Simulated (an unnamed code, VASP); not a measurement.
Ir in VASP and in the unnamed code

INCAR

```
SYSTEM = Ir
PREC = Accurate
ENCUT = 560
EDIFF = 1E-6
ISMEAR = -1
SIGMA = 0.1
LREAL = .FALSE.
LASPH = .TRUE.
NELM = 120
ALGO = Normal
ISIF = 2
LWAVE = .FALSE.
LCHARG = .FALSE.
GGA = PS
NBANDS = 42
GGA_COMPAT = .FALSE.
```

The input KPOINTS:

```
Automatic mesh
0
G
  15 15 4
  0 0 0
```

File POSCAR:

```
Ir
1.0
    2.7108338014      0.0000000000      0.0000000000
   -1.3554169007      2.3476509375      0.0000000000
    0.0000000000      0.0000000000      8.8556352115
Ir
4
Direct
    0.0000000000      0.0000000000      0.0000000000
    0.0000000000      0.0000000000      0.5000000000
    0.3333333333      0.6666666667      0.2500000000
    0.6666666667      0.3333333333      0.7500000000
```

Input for the unnamed code:

```yaml
crystal:
  lattice:
    - [2.7108338014, 0.0, 0.0]
    - [-1.3554169007, 2.3476509375, 0.0]
    - [0.0, 0.0, 8.8556352115]
  atoms:
    - { symbol: Ir, position: [0.0, 0.0, 0.0] }
    - { symbol: Ir, position: [0.0, 0.0, 0.5] }
    - { symbol: Ir, position: [0.3333333333, 0.6666666667, 0.25] }
    - { symbol: Ir, position: [0.6666666667, 0.3333333333, 0.75] }
hamiltonian:
  xc: pbesol
  pseudopotentials:
    kind: paw
    paw:
      Ir: "pseudopotentials/Ir.paw"
basis:
  ecutwfc: 420
  fft_grid_basis: typed
kpoints:
  mp_grid: { grid: [15, 15, 4], shift: [0, 0, 0] }
magnetization:
  spin_polarized: false
scf:
  occupations: { method: fermi_dirac, width: 0.1 }
  lower_state_search: "off"
output:
  stress: true
```

Alike in both runs: task single point; functional PBEsol; k mesh 15 × 15 × 4; occupations fermi-dirac, width 0.1 eV; no spin polarisation.

|  | VASP | unnamed code |
| --- | --- | --- |
| version | VASP 6.6.1 | unnamed code |
| potentials or method | VASP PAW PBE potentials, release 64 (Ir_sv_GW) | plane waves (420 eV) with PAW, scalar-relativistic |
| plane-wave cutoff (eV) | 560 | 420 |
| valence electrons in the cell | 68 | 68 |

```tsv
	VASP	unnamed code	unnamed code less VASP
pressure (GPa)	-2.1	-0.2	+1.92
```

VASP's potentials were made for PBE, not for PBEsol, and the unnamed code warns of the same on its side.

Spin-orbit coupling is off throughout.
